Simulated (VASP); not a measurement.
# Y2CdO4 (I4/mmm) in VASP: further runs, part 2 of 2

VASP 6.6.1. Earlier steps stand in the parts before.

## (3) Single point, PBE

This run uses another cell than the first one, of 13.95 Å³/atom.

The input, INCAR:

```
SYSTEM = Y2CdO4
PREC     = Accurate       ! precision mode
ENCUT    = 600            ! plane-wave cutoff, eV
EDIFF    = 1E-6           ! SCF threshold, eV
ISMEAR   = 0              ! smearing method
SIGMA    = 0.15           ! smearing width, eV
LREAL    = .False.        ! projectors in reciprocal space
LASPH    = .True.         ! aspherical terms in the spheres
NELM     = 120            ! most SCF steps
ALGO     = Normal         ! electronic algorithm
ISIF     = 2              ! what is computed and relaxed
LWAVE    = .False.        ! write WAVECAR
LCHARG   = .False.        ! write CHGCAR
GGA      = PE             ! functional
NBANDS   = 38             ! bands
GGA_COMPAT= .False.
```

The input, KPOINTS:

```
Automatic mesh
0
Gamma
  3 3 3
  0 0 0
```

The input, POSCAR:

```
Y2CdO4
1.0
   -2.8389767095      2.8389767095      3.0282708959
    2.8389767095     -2.8389767095      3.0282708959
    2.8389767095      2.8389767095     -3.0282708959
Y Cd O
2 1 4
Direct
    0.7500000000      0.2500000000      0.5000000000
    0.2500000000      0.7500000000      0.5000000000
    0.0000000000      0.0000000000      0.0000000000
    0.2632095022      0.2632095022      0.5264190045
    0.2632095022      0.7367904978      0.0000000000
    0.7367904978      0.7367904978      0.4735809955
    0.7367904978      0.2632095022      0.0000000000
```

Potentials or basis: VASP PAW PBE potentials, release 64 (Y_sv, Cd, O).

The run is started by

```bash
> cat potpaw_PBE.64/Y_sv/POTCAR potpaw_PBE.64/Cd/POTCAR potpaw_PBE.64/O/POTCAR > POTCAR
> mpirun -np 1 vasp_std > vasp.out
```

OUTCAR:

```text
SYSTEM = Y2CdO4
   PREC = Accurate
   ENCUT = 600
   EDIFF = 1E-6
   ISMEAR = 0
   LREAL = .False.
   LASPH = .True.
   NELM = 120
   ISIF = 2
   GGA = PE

 ion  position               nearest neighbor table
   1  0.750  0.250  0.500-   4 2.52   6 2.52   7 2.52   7 2.52   5 2.52   5 2.52   4 2.52   6 2.52
                             2 3.03   2 3.03   3 3.22   3 3.22   3 3.22   3 3.22   2 4.01   2 4.01
   2  0.250  0.750  0.500-   4 2.52   6 2.52   5 2.52   5 2.52   7 2.52   7 2.52   6 2.52   4 2.52
                             1 3.03   1 3.03   3 3.22   3 3.22   3 3.22   3 3.22   1 4.01   1 4.01
   3  0.000  0.000  0.000-   5 2.11   7 2.11   4 2.11   6 2.11   2 3.22   2 3.22   1 3.22   1 3.22
                             2 3.22   1 3.22   1 3.22   2 3.22
   4  0.263  0.263  0.526-   3 2.11   2 2.52   1 2.52   2 2.52   1 2.52
   5  0.263  0.737  0.000-   3 2.11   2 2.52   1 2.52   2 2.52   1 2.52
   6  0.737  0.737  0.474-   3 2.11   1 2.52   2 2.52   1 2.52   2 2.52
   7  0.737  0.263  0.000-   3 2.11   1 2.52   2 2.52   1 2.52   2 2.52

  LATTYP: Found a body centered tetragonal cell.
 ALAT       =     5.6779534190
 C/A-ratio  =     1.0666769071

  Lattice vectors:

 A1 = (  -2.8389767095,   2.8389767095,   3.0282708959)
 A2 = (   2.8389767095,  -2.8389767095,   3.0282708959)
 A3 = (   2.8389767095,   2.8389767095,  -3.0282708959)

Analysis of symmetry for initial positions (statically):
=====================================================================
 Subroutine PRICEL returns:
 Original cell was already a primitive cell.

 Routine SETGRP: Setting up the symmetry group for a
 body centered tetragonal supercell.

 Subroutine GETGRP returns: Found 16 space group operations
 (whereof 16 operations were pure point group operations)
 out of a pool of 16 trial point group operations.

The static configuration has the point symmetry D_4h.

Analysis of symmetry for dynamics (positions and initial velocities):
=====================================================================
[... 125 lines left out ...]
   LORBIT       =      0    0 simple, 1 ext, 2 COOP (PROOUT), +10 PAW based schemes
   GGA     = PE    functional components
   LHFCALC =     F    Hartree Fock is set to
   AEXX    =    0.0000 exact exchange contribution
   IVDW    =     0    specifies the selected vdW correction
   LEPSILON=     F    determine dielectric tensor
   LRPA    =     F    only Hartree local field effects (RPA)
 non-spin polarized calculation
 Gauss-broadening in eV      SIGMA  =   0.15
  energy-cutoff  :      600.00
  volume of cell :       97.63
 maximum number of plane-waves:      3270
   NGX = 21   NGY = 21   NGZ = 21

 number of electron      57.9999996 magnetization

 Free energy of the ion-electron system (eV)
  ---------------------------------------------------
  ext. energy  EPLUGINS =         0.00000000
  ---------------------------------------------------
  free energy    TOTEN  =       -48.82071687 eV

  energy without entropy =      -48.81261817  energy(sigma->0) =      -48.81666752

 E-fermi :   3.9532     XC(G=0): -10.9136

 val. band max:        3.8796029797   @ k =  -0.3333  -0.3333   0.3333
 cond. band min:       3.9567713780   @ k =   0.0000   0.0000   0.0000
 fundamental gap:      0.0771683982
 Fermi energy:         3.9531992998

 k-point     1 :       0.0000    0.0000    0.0000
  band No.  band energies     occupation
      1     -39.0511      2.00000
      2     -38.8847      2.00000
      3     -19.7384      2.00000
      4     -18.9392      2.00000
      5     -18.9392      2.00000
      6     -18.8572      2.00000
[... 235 lines left out ...]
     37       9.8965      0.00000
     38       9.9659      0.00000

------------------------ aborting loop because EDIFF is reached ----------------------------------------

  FORCE on cell =-STRESS in cart. coord.  units (eV):
  Direction    XX          YY          ZZ          XY          YZ          ZX
  --------------------------------------------------------------------------------------
  -------------------------------------------------------------------------------------
  Total        0.6674665      0.6674665      0.2821961      0.0000000      0.0000000      0.0000000
  in kB       10.9537209     10.9537209      4.6310897      0.0000000      0.0000000      0.0000000
  external PRESSURE =       8.8461772 kB  Pullay stress =       0.0000000 kB

 VOLUME and BASIS-vectors are now :
 -----------------------------------------------------------------------------
  energy-cutoff  :      600.00
  volume of cell :       97.63
      direct lattice vectors                 reciprocal lattice vectors
    -2.838976709  2.838976709  3.028270896     0.000000000  0.176119796  0.165110724
     2.838976709 -2.838976709  3.028270896     0.176119796  0.000000000  0.165110724
     2.838976709  2.838976709 -3.028270896     0.176119796  0.176119796  0.000000000

 POSITION                                       TOTAL-FORCE (eV/Angst)
 -----------------------------------------------------------------------------------
     -0.00000      2.83898      1.51414         0.000000      0.000000      0.000000
      2.83898     -0.00000      1.51414        -0.000000      0.000000      0.000000
      0.00000      0.00000      0.00000         0.000000      0.000000      0.000000
      1.49449      1.49449     -0.00000         0.111879      0.111879      0.000000
      1.34449     -1.34449      3.02827        -0.111879      0.111879     -0.000000
      1.34449      1.34449      3.02827        -0.111879     -0.111879      0.000000
     -1.34449      1.34449      3.02827         0.111879     -0.111879     -0.000000
 -----------------------------------------------------------------------------------
    total drift:                                0.000000      0.000000     -0.000000

  FREE ENERGIE OF THE ION-ELECTRON SYSTEM (eV)
  ---------------------------------------------------
  free  energy   TOTEN  =       -48.8207168692 eV

  energy  without entropy=      -48.8126181719  energy(sigma->0) =      -48.81666752
```

OSZICAR:

```text
N       E                     dE             d eps       ncg     rms          rms(c)
DAV:   1     0.458936342784E+03    0.45894E+03   -0.34582E+04   464   0.173E+03
DAV:   2    -0.226919910051E+02   -0.48163E+03   -0.46020E+03   508   0.419E+02
DAV:   3    -0.586966749550E+02   -0.36005E+02   -0.35731E+02   616   0.107E+02
DAV:   4    -0.601556214598E+02   -0.14589E+01   -0.14556E+01   732   0.168E+01
DAV:   5    -0.601787157724E+02   -0.23094E-01   -0.23093E-01   588   0.177E+00    0.352E+01
DAV:   6    -0.488970516261E+02    0.11282E+02   -0.51190E+01   606   0.612E+01    0.402E+01
DAV:   7    -0.490679624022E+02   -0.17091E+00   -0.66156E+00   524   0.144E+01    0.275E+01
DAV:   8    -0.490167956764E+02    0.51167E-01   -0.32374E+00   490   0.887E+00    0.363E+00
DAV:   9    -0.488221406065E+02    0.19466E+00   -0.78899E-01   578   0.423E+00    0.106E+00
DAV:  10    -0.488207362674E+02    0.14043E-02   -0.63476E-02   556   0.134E+00    0.486E-01
DAV:  11    -0.488213303874E+02   -0.59412E-03   -0.10876E-02   604   0.553E-01    0.268E-01
DAV:  12    -0.488207220035E+02    0.60838E-03   -0.20856E-03   504   0.250E-01    0.867E-02
DAV:  13    -0.488207751677E+02   -0.53164E-04   -0.83811E-04   600   0.124E-01    0.835E-02
DAV:  14    -0.488207159084E+02    0.59259E-04   -0.26201E-04   554   0.736E-02    0.139E-02
DAV:  15    -0.488207166697E+02   -0.76126E-06   -0.14767E-05   570   0.184E-02    0.434E-03
DAV:  16    -0.488207168692E+02   -0.19946E-06   -0.75784E-07   402   0.530E-03
   1 F= -.48820717E+02 E0= -.48816668E+02  d E =-.809870E-02
```

stdout:

```text
POSCAR found type information on POSCAR Y CdO
 POSCAR found :  3 types and       7 ions
 scaLAPACK will be used
 LDA part: xc-table for (Slater+PW92), standard interpolation
 POSCAR, INCAR and KPOINTS ok, starting setup
 FFT: planning ... GRIDC
 FFT: planning ... GRID_SOFT
 FFT: planning ... GRID
 WAVECAR not read
 entering main loop
```

Wall time 66 s (1 thread of Intel Xeon 8481C, shared host); peak memory 0.27 GiB.

Results:

```yaml
Free_energy: -48.8207 eV
Pressure: 0.9 GPa
Largest_force: 0.158 eV/Å
Band_gap_on_the_k_mesh: 0.08 eV (least direct gap 0.48 eV)
```

Forces in eV/Å, atoms in the order of the input:
```
Y    0.000  0.000  0.000
Y    0.000  0.000  0.000
Cd   0.000  0.000  0.000
O    0.112  0.112  0.000
O   -0.112  0.112  0.000
O   -0.112 -0.112  0.000
O    0.112 -0.112  0.000
```

Caveat: the k points lie up to 0.51 Å⁻¹ apart; semilocal functionals underestimate gaps, and a narrow one can read as zero. A k mesh can miss the band edges.

The gap in the log of VASP goes by the Fermi energy; the results here count the filled bands.